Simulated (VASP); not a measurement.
Crystal: Tm2MgC2.

```xyz
10
Lattice="3.3357 0.0000 0.0000 0.0000 13.6247 0.0000 0.0000 0.0000 3.3408" Properties=species:S:1:pos:R:3 pbc="T T T"
Tm    1.6678   11.4480    0.8628
Tm    1.6678    2.1767    0.8628
Tm    0.0000    8.9891    2.4780
Tm    0.0000    4.6356    2.4780
Mg    1.6678    6.8124    0.7596
Mg    0.0000    0.0000    2.5812
C     1.6678    4.6272    0.8098
C     1.6678    8.9975    0.8098
C     0.0000    2.1852    2.5310
C     0.0000   11.4396    2.5310
```

The cell was generated, and may not be a known phase.

- Program: VASP 6.6.1
- Task: relaxation of cell and atoms
- Functional: PBE
- Potentials or basis: VASP PAW PBE potentials, release 64 (Tm_3, Mg, C), 4f in core
- Cutoff: 600 eV
- k mesh: 5 × 2 × 5
- Occupations: gaussian, width 0.2 eV
- Spin: no spin polarisation

At the start: pressure 16.4 GPa; volume 15.18 Å³/atom.

Q: Where does the relaxation end?

A: Over 8 steps the energy falls by 128.3 meV/atom and the volume is 17.22 Å³/atom (+13.4 %); space group Pmmn (No. 59, to 0.1 Å) before and after.

Step by step:
```tsv
step	energy change (eV)	largest force (eV/Å)	pressure (GPa)	volume (Å³)
1	0.0000	0.4243	16.41	151.83
2	-0.6515	0.9649	-8.79	188.34
3	-1.1352	0.7625	-1.05	172.28
4	-1.2441	0.3565	-0.03	171.40
5	-1.2561	0.1580	0.53	170.99
6	-1.2762	0.0942	0.02	172.21
7	-1.2808	0.0862	-0.35	173.13
8	-1.2827	0.0788	0.24	172.21
```

Final structure:
```yaml
crystal:
  lattice:
    - [3.53879, 0.00000, 0.00000]
    - [0.00000, 13.76258, 0.00000]
    - [0.00000, 0.00000, 3.53590]
  atoms:
    - { symbol: Tm, position: [0.50000, 0.83384, 0.25463] }
    - { symbol: Tm, position: [0.50000, 0.16616, 0.25463] }
    - { symbol: Tm, position: [0.00000, 0.66616, 0.74537] }
    - { symbol: Tm, position: [0.00000, 0.33384, 0.74537] }
    - { symbol: Mg, position: [0.50000, 0.50000, 0.23588] }
    - { symbol: Mg, position: [0.00000, 0.00000, 0.76412] }
    - { symbol: C, position: [0.50000, 0.34255, 0.24479] }
    - { symbol: C, position: [0.50000, 0.65745, 0.24479] }
    - { symbol: C, position: [0.00000, 0.15745, 0.75521] }
    - { symbol: C, position: [0.00000, 0.84255, 0.75521] }
```

Caveat: the k points lie up to 0.36 Å⁻¹ apart in the final cell, too coarse for converged energies and pressures of a metal; the relaxation stopped at a loose force limit of 0.08 eV/Å, so its end isn't a converged minimum.

The PBE cell relaxation behind this (10 atoms in its input) took 16 min of wall time on one MPI rank of AMD EPYC 7R43 (Zen 3). Command: `mpirun -np 1 vasp_std > vasp.out`. The host was shared with other jobs.
